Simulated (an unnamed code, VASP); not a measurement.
Te2Mo: VASP beside the unnamed code

The input INCAR:

```
PREC = Accurate
ENCUT = 600
EDIFF = 1E-6
ISMEAR = 0
SIGMA = 0.02
LREAL = False
LASPH = True
NELM = 80
ALGO = Normal
ISIF = 3
LWAVE = False
LCHARG = False
GGA = PE
IBRION = 2
NSW = 70
EDIFFG = -0.005
```

The input KPOINTS:

```
Automatic mesh
0
Gamma
  9 9 2
```

The input POSCAR:

```
Te2Mo
1.0
    3.4967380763      0.0000000000      0.0000000000
   -1.7483690381      3.0282640045      0.0000000000
    0.0000000000      0.0000000000     13.7020503281
Te Mo
4 2
Direct
    0.3333333333      0.6666666667      0.1172435443
    0.6666666667      0.3333333333      0.6175254370
    0.6666666667      0.3333333333      0.8827564557
    0.3333333333      0.6666666667      0.3824745630
    0.3333333333      0.6666666667      0.7501434882
    0.6666666667      0.3333333333      0.2498565118
```

Input for the unnamed code:

```yaml
crystal:
  lattice:
    - [3.4967380763, 0.0, 0.0]
    - [-1.7483690381, 3.0282640045, 0.0]
    - [0.0, 0.0, 13.7020503281]
  atoms:
    - { symbol: Te, position: [0.3333333333, 0.6666666667, 0.1172435443] }
    - { symbol: Te, position: [0.6666666667, 0.3333333333, 0.617525437] }
    - { symbol: Te, position: [0.6666666667, 0.3333333333, 0.8827564557] }
    - { symbol: Te, position: [0.3333333333, 0.6666666667, 0.382474563] }
    - { symbol: Mo, position: [0.3333333333, 0.6666666667, 0.7501434882] }
    - { symbol: Mo, position: [0.6666666667, 0.3333333333, 0.2498565118] }
basis:
  ecutwfc: 420
kpoints:
  mp_grid: { grid: [9, 9, 2] }
hamiltonian:
  xc: pbe
scf:
  occupations: { method: gaussian, width: 0.02 }
output:
  forces: true
  stress: true
  eigenvalues: true
relax:
  adjacent_minimum: "off"
  f_tol: 0.005
  max_steps: 50
  cell: { stress_tol: 0.05 }
```

Alike in both runs: task relaxation of cell and atoms; functional PBE; k mesh 9 × 9 × 2; occupations gaussian, width 0.02 eV; no spin polarisation.

|  | VASP | unnamed code |
| --- | --- | --- |
| version | VASP 6.6.1 | unnamed code |
| potentials or method | VASP PAW PBE potentials, release 64 (Te, Mo_sv) | scalar-relativistic, plane waves, PAW |
| plane-wave cutoff (eV) | 600 | 420 |
| valence electrons in the cell | 52 | 92 |

```csv
,VASP,unnamed code,unnamed code less VASP
"gap on the k mesh at the Fermi level, each at its own relaxed structure (eV)",1.03,1.03,+0.001
relaxed volume (Å³/atom),27.83,28.02,+0.193
relaxed length of the cell vector where the two differ most in proportion (Å),15.247,15.347,+0.1001
```

VASP's potentials hold 52 valence electrons a cell and the unnamed code's 92, so a difference there can come from the potentials and not from the codes.

Spin-orbit coupling is off throughout. Noted on VASP's run: the volume moved by over 15 %.

How long it took:

- unnamed code: 78 s of wall time on 1 thread of an Intel Xeon 6975P-C (Granite Rapids), started by `dft run input.yaml --threads 1 --pin off --max-ram 2560MiB --backend cpu --events-out ev --progress --plain --runs-dir out`.

Each time is that of a single run on a shared host, so it is rough. The unnamed code's time covers its whole relaxation, of 12 steps. The unnamed code was a development build. These times show the scale of the cost.
